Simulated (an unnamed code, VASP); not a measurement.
**Sb2Pt: VASP beside the unnamed code**

```
Sb Pt
1.0
     3.99453    0.00000    0.00000
    -1.99726    3.45936    0.00000
     0.00000    0.00000    5.31479
Sb Pt
2 1
Direct
  0.66667 0.33333 0.73150
  0.33333 0.66667 0.26850
  0.00000 0.00000 0.00000
```

Change from the starting cell: species swapped into the Te2Pt type (P-3m1, No. 164).

Alike in both runs: task relaxation of cell and atoms; functional PBE; k mesh 12 × 12 × 8; occupations gaussian, width 0.1 eV; no spin polarisation.

```csv
,VASP,unnamed code
version,VASP 6.6.1,unnamed code
potentials or method,"VASP PAW PBE potentials, release 64 (Sb, Pt)","scalar-relativistic, plane waves, PAW"
plane-wave cutoff (eV),600,420
valence electrons in the cell,20,48
```

|  | VASP | unnamed code | unnamed code less VASP |
| --- | --- | --- | --- |
| gap on the k mesh at the Fermi level, each at its own relaxed structure (eV) | none | none | - |
| relaxed volume (Å³/atom) | 24.53 | 24.62 | +0.084 |
| relaxed length of the cell vector where the two differ most in proportion (Å) | 4.014 | 4.019 | +0.0054 |

A gap of «none» marks a metal or a gap that the smearing closes. VASP's potentials hold 20 valence electrons a cell and the unnamed code's 48, so a difference there can come from the potentials and not from the codes.

Neither program's run includes spin-orbit coupling.

Run times:

- unnamed code: 59 s of wall time on 1 thread of an Arm Neoverse V2, started by `dft run input.yaml --threads 1 --pin off --max-ram 2560MiB --backend cpu --events-out ev --progress --plain --runs-dir out`.

Each time is that of a single run on a shared host, so it is rough. The unnamed code's time covers its whole relaxation, of 5 steps. The unnamed code was a development build.
